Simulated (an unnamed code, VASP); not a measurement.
**TiSn2Te3 in VASP and in the unnamed code**

File INCAR:

```
ALGO     = Normal         # electronic algorithm
EDIFF    = 1E-6           # SCF threshold, eV
EDIFFG   = -0.04          # ionic threshold
ENCUT    = 600            # plane-wave cutoff, eV
GGA      = PE             # functional
IBRION   = 2              # ionic algorithm
ISIF     = 3              # what is computed and relaxed
ISMEAR   = 0              # smearing method
LASPH    = T              # aspherical terms in the spheres
LCHARG   = F              # write CHGCAR
LREAL    = F              # projectors in reciprocal space
LWAVE    = F              # write WAVECAR
NELM     = 60             # most SCF steps
NSW      = 90             # ionic steps
PREC     = Accurate       # precision mode
SIGMA    = 0.1            # smearing width, eV
```

Contents of KPOINTS:

```
k-points
0
Gamma
  4 4 2
```

File POSCAR:

```
TiSn2Te3
1.0
    4.5293177400      0.0000000000      0.0000000000
    0.0000000000      4.5293177400      0.0000000000
    0.0000000000      0.0000000000      8.9812175400
Ti Sn Te
1 2 3
Direct
    0.5000000000      0.5000000000      0.5751519100
    0.5000000000      0.0000000000      0.8689425400
    0.0000000000      0.5000000000      0.8689425400
    0.5000000000      0.5000000000      0.1293622600
    0.5000000000      0.0000000000      0.5787805200
    0.0000000000      0.5000000000      0.5787805200
```

Input for the unnamed code:

```yaml
crystal:
  lattice:
    - [4.52931774, 0.0, 0.0]
    - [0.0, 4.52931774, 0.0]
    - [0.0, 0.0, 8.98121754]
  atoms:
    - { symbol: Ti, position: [0.5, 0.5, 0.57515191] }
    - { symbol: Sn, position: [0.5, 0.0, 0.86894254] }
    - { symbol: Sn, position: [0.0, 0.5, 0.86894254] }
    - { symbol: Te, position: [0.5, 0.5, 0.12936226] }
    - { symbol: Te, position: [0.5, 0.0, 0.57878052] }
    - { symbol: Te, position: [0.0, 0.5, 0.57878052] }
basis:
  ecutwfc: 420
kpoints:
  mp_grid: { grid: [4, 4, 2] }
hamiltonian:
  xc: pbe
scf:
  occupations: { method: gaussian, width: 0.1 }
  lower_state_search: "off"
output:
  forces: true
  stress: true
  eigenvalues: true
relax:
  adjacent_minimum: "off"
  f_tol: 0.04
  max_steps: 70
  cell: { stress_tol: 0.4 }
```

Alike in both runs: task relaxation of cell and atoms; functional PBE; k mesh 4 × 4 × 2; occupations gaussian, width 0.1 eV; no spin polarisation.

|  | VASP | unnamed code |
| --- | --- | --- |
| version | VASP 6.6.1 | unnamed code |
| potentials or method | VASP PAW PBE potentials, release 64 (Ti_sv, Sn_d, Te), cutoff 600 eV | scalar-relativistic, plane waves, PAW |
| valence electrons in the cell | 58 | 88 |

VASP gave:

| Property | Result |
| --- | --- |
| gap on the k mesh at the Fermi level, each at its own relaxed structure (eV) | none |
| relaxed volume (Å³/atom) | 35.81 |
| relaxed length of the cell vector where the two differ most in proportion (Å) | 5.437 |

Question: Which values does the unnamed code return?

Answer: gap on the k mesh at the Fermi level, each at its own relaxed structure (eV): none; relaxed volume (Å³/atom): 35.53; relaxed length of the cell vector where the two differ most in proportion (Å): 5.415.

A gap of «none» marks a metal or a gap that the smearing closes. VASP's potentials hold 58 valence electrons a cell and the unnamed code's 88, so a difference there can come from the potentials and not from the codes.

Neither program's run includes spin-orbit coupling. Noted on VASP's run: the volume moved by over 15 %.

Time and hardware:

|  | VASP | unnamed code |
| --- | --- | --- |
| wall time | not given | 70 s |
| run on | 1 core | 1 thread |
| processor | Intel Xeon Platinum 8259CL (Skylake/Cascade Lake) | AMD EPYC 9R45 (Zen 5) |
| launch command | `mpirun -np 1 vasp_std > vasp.out` | `dft run input.yaml --threads 1 --pin off --max-ram 2560MiB --backend cpu --events-out ev --progress --plain --runs-dir out` |

Each time is that of a single run on a host shared with other jobs, which can slow it. The unnamed code's time covers its whole relaxation, of 16 steps. The unnamed code was a development build.
